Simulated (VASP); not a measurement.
Here is a VASP 6.6.1 calculation.

File INCAR:

```
PREC = Accurate
ENCUT = 500
EDIFF = 1E-6
ISMEAR = 0
SIGMA = 0.2
LREAL = False
LASPH = True
NELM = 120
ALGO = Normal
ISIF = 2
LWAVE = False
LCHARG = False
GGA = PE
NBANDS = 45
GGA_COMPAT = False
```

Contents of KPOINTS:

```
regular mesh
0
Gamma
  4 4 2
```

Contents of POSCAR:

```
TaIr2PtAu3
1.0
    5.3352860725      0.0000000000      0.0000000000
   -2.6676430363      4.6204932753      0.0000000000
    0.0000000000      0.0000000000      5.0863939598
Ta Ir Pt Au
1 2 1 3
Direct
    0.0000000000      0.0000000000      0.0000000000
    0.3333333333      0.6666666667      0.0291082568
    0.6666666667      0.3333333333      0.9708917432
    0.0000000000      0.0000000000      0.5000000000
    0.5000000000      0.0000000000      0.5000000000
    0.0000000000      0.5000000000      0.5000000000
    0.5000000000      0.5000000000      0.5000000000
```

Potentials or basis: VASP PAW PBE potentials, release 64 (Ta_pv, Ir, Pt, Au).

Launch:

```sh
$ cat potpaw_PBE.64/Ta_pv/POTCAR potpaw_PBE.64/Ir/POTCAR potpaw_PBE.64/Pt/POTCAR potpaw_PBE.64/Au/POTCAR > POTCAR
$ mpirun -np 1 vasp_std > vasp.out
```

Q: Predict the pressure.

A: -0.2 GPa.

Q: Predict the largest force.

A: 0.005 eV/Å.

Q: Predict the band gap on the k mesh.

A: Zero (bands 36 and 37 overlap by 0.58 eV).

Stress tensor (GPa, compression positive):
```
-0.22  0.00  0.00
 0.00 -0.22  0.00
 0.00  0.00 -0.13
```

Caveat: the k points lie up to 0.62 Å⁻¹ apart, too coarse for converged energies and pressures of a metal; spin-orbit coupling is left out, which moves the levels of the heavy elements.

The PBE single point behind this (7 atoms in its input) took 80 s of wall time on one MPI rank of Intel Xeon 8481C. The host was shared with other jobs.
